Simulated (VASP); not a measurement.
# Dy (Im-3m) in VASP: single point with PBEsol+D3(BJ)

Aim: the single point of Dy with PBEsol+D3(BJ).

All numbers are computed with VASP 6.6.1; they aren't measurements. Logs are shortened: lines on timing, memory, paths and dates and some standing lists are left out, and cuts for length are marked.

### Step 1. The cell of the first run

Symmetry: Im-3m, No. 229, cubic system. Conventional cell: a = 4.001 Å, b = 4.001 Å, c = 4.001 Å, α = 90.00°, β = 90.00°, γ = 90.00°. Within 4.6 Å of Dy (site symmetry m-3m) lie 14 Dy at 3.46 to 4.00 Å.

This isn't the form of Dy at room conditions, which is hcp.

### Step 2. Single point, PBEsol+D3(BJ), collinear spin, ferromagnetic start

Contents of INCAR:

```
SYSTEM = Dy
PREC = Accurate
ENCUT = 600
EDIFF = 1E-6
ISMEAR = -1
SIGMA = 0.1
LREAL = .FALSE.
LASPH = .TRUE.
NELM = 200
ALGO = Normal
ISIF = 2
LWAVE = .FALSE.
LCHARG = .TRUE.
ISPIN = 2
MAGMOM = 5
LORBIT = 11
LMAXMIX = 6
GGA = PS
IVDW = 12
LELF = .TRUE.
LVHAR = .TRUE.
NBANDS = 20
GGA_COMPAT = .FALSE.
```

Contents of KPOINTS:

```
regular mesh
0
G
  8 8 8
  0 0 0
```

Contents of POSCAR:

```
Dy
1.0
   -2.0003821500      2.0003821500      2.0003821500
    2.0003821500     -2.0003821500      2.0003821500
    2.0003821500      2.0003821500     -2.0003821500
Dy
1
Direct
    0.0000000000      0.0000000000      0.0000000000
```

Potentials or basis: VASP PAW PBE potentials, release 64 (Dy).

On the command line:

```
cat potpaw_PBE.64/Dy/POTCAR > POTCAR
mpirun -np 1 vasp_std > vasp.out
```

OUTCAR:

```text
SYSTEM = Dy
   PREC = Accurate
   ENCUT = 600
   EDIFF = 1E-6
   ISMEAR = -1
   LREAL = .FALSE.
   LASPH = .TRUE.
   NELM = 200
   ISIF = 2
   ISPIN = 2
   LORBIT = 11
   GGA = PS
   IVDW = 12
 IVDW          = 12

 ion  position               nearest neighbor table
   1  0.000  0.000  0.000-

  LATTYP: Found a body centered cubic cell.
 ALAT       =     4.0007643000

  Lattice vectors:

 A1 = (  -2.0003821500,   2.0003821500,   2.0003821500)
 A2 = (   2.0003821500,  -2.0003821500,   2.0003821500)
 A3 = (   2.0003821500,   2.0003821500,  -2.0003821500)

Analysis of symmetry for initial positions (statically):
=====================================================================
 Subroutine PRICEL returns:
 Original cell was already a primitive cell.

 Routine SETGRP: Setting up the symmetry group for a
 body centered cubic supercell.

 Subroutine GETGRP returns: Found 48 space group operations
 (whereof 48 operations were pure point group operations)
 out of a pool of 48 trial point group operations.

The static configuration has the point symmetry O_h .

Analysis of symmetry for dynamics (positions and initial velocities):
=====================================================================
 Subroutine PRICEL returns:
 Original cell was already a primitive cell.

 Routine SETGRP: Setting up the symmetry group for a
 body centered cubic supercell.

 Subroutine GETGRP returns: Found 48 space group operations
 (whereof 48 operations were pure point group operations)
 out of a pool of 48 trial point group operations.

The dynamic configuration has the point symmetry O_h .

Analysis of structural, dynamic, and magnetic symmetry:
=====================================================================
 Subroutine PRICEL returns:
 Original cell was already a primitive cell.

 Routine SETGRP: Setting up the symmetry group for a
 body centered cubic supercell.

 Subroutine GETGRP returns: Found 48 space group operations
 (whereof 48 operations were pure point group operations)
 out of a pool of 48 trial point group operations.

The overall configuration has the point symmetry O_h .

 Subroutine INISYM returns: Found 48 space group operations
 (whereof 48 operations are pure point group operations),
 and found     1 'primitive' translations

----------------------------------------------------------------------------------------

                                     Primitive cell

  volume of cell :      32.0183

  direct lattice vectors                    reciprocal lattice vectors
    -2.000382150  2.000382150  2.000382150     0.000000000  0.249952240  0.249952240
     2.000382150 -2.000382150  2.000382150     0.249952240  0.000000000  0.249952240
[... 100 lines left out ...]
   IALGO  =     38    algorithm
   IMIX   =      4    mixing-type and parameters
     AMIX     =   0.40;   BMIX     =  1.00
     AMIX_MAG =   1.60;   BMIX_MAG =  1.00
  volume/ion in A,a.u.               =      32.02       216.07
  Fermi-wavevector in a.u.,A,eV,Ry     =   1.399432  2.644543 26.645792  1.958410
  Thomas-Fermi vector in A             =   2.522492
   LORBIT       =     11    0 simple, 1 ext, 2 COOP (PROOUT), +10 PAW based schemes
   GGA     = PS    functional components
   LHFCALC =     F    Hartree Fock is set to
   AEXX    =    0.0000 exact exchange contribution
   IVDW    =    12    specifies the selected vdW correction
   LEPSILON=     F    determine dielectric tensor
   LRPA    =     F    only Hartree local field effects (RPA)
 spin polarized calculation
  energy-cutoff  :      600.00
  volume of cell :       32.02
 maximum number of plane-waves:      1088
   NGX = 13   NGY = 13   NGZ = 13

 number of electron      20.0000005 magnetization       4.6570776

 Free energy of the ion-electron system (eV)
  ---------------------------------------------------
  ext. energy  EPLUGINS =         0.00000000
  ---------------------------------------------------
  free energy    TOTEN  =        -8.17076036 eV

  energy without entropy =       -8.00778851  energy(sigma->0) =       -8.08927444

 E-fermi :   2.6856     XC(G=0): -10.2185

 val. band max:        2.6800657099   @ k =   0.5000   0.5000   0.3750
 cond. band min:       2.6979091020   @ k =   0.2500   0.2500   0.2500
 fundamental gap:      0.0178433921
 Fermi energy:         2.6855912559

 spin component 1

 k-point     1 :       0.0000    0.0000    0.0000
  band No.  band energies     occupation
      1     -44.4621      1.00000
      2     -19.9647      1.00000
      3     -19.9647      1.00000
      4     -19.9647      1.00000
      5      -2.4799      1.00000
      6      -0.8201      1.00000
[... 541 lines left out ...]
     19      14.3757      0.00000
     20      15.1034      0.00000

 [... further k-points ...]

 spin component 2

 k-point     1 :       0.0000    0.0000    0.0000
  band No.  band energies     occupation
      1     -42.4314      1.00000
      2     -18.4716      1.00000
      3     -18.4716      1.00000
      4     -18.4716      1.00000
      5      -2.2396      1.00000
      6       2.3762      0.95664
[... 541 lines left out ...]
     19      14.9928      0.00000
     20      15.6478      0.00000

 [... further k-points ...]

------------------------ aborting loop because EDIFF is reached ----------------------------------------

 Edisp (eV)   -0.45145

 E8    (eV) :    -0.3430

  FORCE on cell =-STRESS in cart. coord.  units (eV):
  Direction    XX          YY          ZZ          XY          YZ          ZX
  --------------------------------------------------------------------------------------
  -------------------------------------------------------------------------------------
  Total      -0.66563    -0.66563    -0.66563     0.00000     0.00000    -0.00000
  in kB     -33.30748   -33.30748   -33.30748     0.00000     0.00000    -0.00000
  external pressure =      -33.31 kB  Pullay stress =        0.00 kB

 VOLUME and BASIS-vectors are now :
 -----------------------------------------------------------------------------
  energy-cutoff  :      600.00
  volume of cell :       32.02
      direct lattice vectors                 reciprocal lattice vectors
    -2.000382150  2.000382150  2.000382150     0.000000000  0.249952240  0.249952240
     2.000382150 -2.000382150  2.000382150     0.249952240  0.000000000  0.249952240
     2.000382150  2.000382150 -2.000382150     0.249952240  0.249952240  0.000000000

 POSITION                                       TOTAL-FORCE (eV/Angst)
 -----------------------------------------------------------------------------------
      0.00000      0.00000      0.00000        -0.000000     -0.000000      0.000000
 -----------------------------------------------------------------------------------
    total drift:                               -0.000000     -0.000000     -0.000000

  FREE ENERGIE OF THE ION-ELECTRON SYSTEM (eV)
  ---------------------------------------------------
  free  energy   TOTEN  =        -8.6222110257 eV

  energy  without entropy=       -8.4592391802  energy(sigma->0) =       -8.54072510

 total charge

# of ion       s       p       d       f       tot
--------------------------------------------------
    1        2.164   5.793   0.497   9.296  17.750

 magnetization (x)

# of ion       s       p       d       f       tot
--------------------------------------------------
    1        0.008  -0.049   0.046   4.545   4.550
```

OSZICAR:

```text
N       E                     dE             d eps       ncg     rms          rms(c)
DAV:   1     0.106105673143E+03    0.10611E+03   -0.75358E+03  3112   0.592E+03
DAV:   2     0.669601367132E+01   -0.99410E+02   -0.90435E+02  2980   0.387E+02
DAV:   3    -0.581096296627E+01   -0.12507E+02   -0.11807E+02  3388   0.938E+01
DAV:   4    -0.756144102126E+01   -0.17505E+01   -0.17194E+01  4552   0.258E+01
[... 20 lines left out ...]
DAV:  25    -0.817077976291E+01   -0.15292E-04   -0.22358E-05  3572   0.187E-01    0.347E-01
DAV:  26    -0.817075612130E+01    0.23642E-04   -0.25523E-05  3088   0.172E-01    0.233E-01
DAV:  27    -0.817075113286E+01    0.49884E-05   -0.28126E-06  2952   0.445E-02    0.163E-01
DAV:  28    -0.817075953590E+01   -0.84030E-05   -0.24463E-06  2140   0.342E-02    0.171E-01
DAV:  29    -0.817076035938E+01   -0.82348E-06   -0.14333E-06  1576   0.341E-02
   1 F= -.86222110E+01 E0= -.85407251E+01  d E =-.162972E+00  mag=     4.6573
```

Wall time 74 s (1 thread of Intel Xeon 8481C, shared host); peak memory 0.21 GiB.

Results:

| Quantity | Value |
| --- | --- |
| Free energy | -8.6222 eV |
| Pressure | -3.3 GPa |
| Net moment | 4.66 μB per cell |
| Site moments | Dy +4.55 μB |
| Valence electrons inside the program's atomic spheres | Dy 17.75 |
| Dispersion energy per atom | -0.451 eV |

Caveat: the magnetic or orbital state may not be the lowest; three body term missing; the cell stands under tension; the PAW data sets were made with another functional, which shifts forces and pressure a little; spin-orbit coupling is left out, which moves the levels of the heavy elements; semilocal functionals describe open f shells poorly, which spoils levels, moments and volumes. The state reached can hang on the start; a lower one may exist.
